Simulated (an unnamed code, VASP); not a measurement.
**Si3S in VASP and in the unnamed code**

```xyz
4
Lattice="4.0047 0.0000 0.0000 0.0000 4.0047 0.0000 0.0000 0.0000 4.0047" Properties=species:S:1:pos:R:3 pbc="T T T"
Si    0.0000    2.0024    2.0024
Si    2.0024    0.0000    2.0024
Si    2.0024    2.0024    0.0000
S     0.0000    0.0000    0.0000
```

Alike in both runs: task relaxation of cell and atoms; functional PBE; k mesh 12 × 12 × 12; occupations gaussian, width 0.1 eV; no spin polarisation.

```csv
,VASP,unnamed code
version,VASP 6.6.1,unnamed code
potentials or method,"VASP PAW PBE potentials, release 64 (Si, S)","scalar-relativistic, plane waves, PAW"
plane-wave cutoff (eV),600,420
valence electrons in the cell,18,18
```

|  | VASP | unnamed code | unnamed code less VASP |
| --- | --- | --- | --- |
| gap on the k mesh at the Fermi level, each at its own relaxed structure (eV) | none | none | - |
| relaxed volume (Å³/atom) | 15.55 | 15.55 | -0.001 |
| relaxed length of the cell vector where the two differ most in proportion (Å) | 3.962 | 3.962 | -0.0001 |

A gap of «none» marks a metal or a gap that the smearing closes.

How long it took:

|  | VASP | unnamed code |
| --- | --- | --- |
| wall time | not given | 17 s |
| run on | 1 core | 1 thread |
| processor | Intel Xeon 8259CL | Arm Neoverse V2 |
| launch command | `mpirun -np 1 vasp_std > vasp.out` | `dft run input.yaml --threads 1 --pin off --max-ram 2560MiB --backend cpu --events-out ev --progress --plain --runs-dir out` |

Each time is that of a single run on a shared host, so it is rough. The unnamed code's time covers its whole relaxation, of 4 steps. The unnamed code was a development build. These times show the scale of the cost.
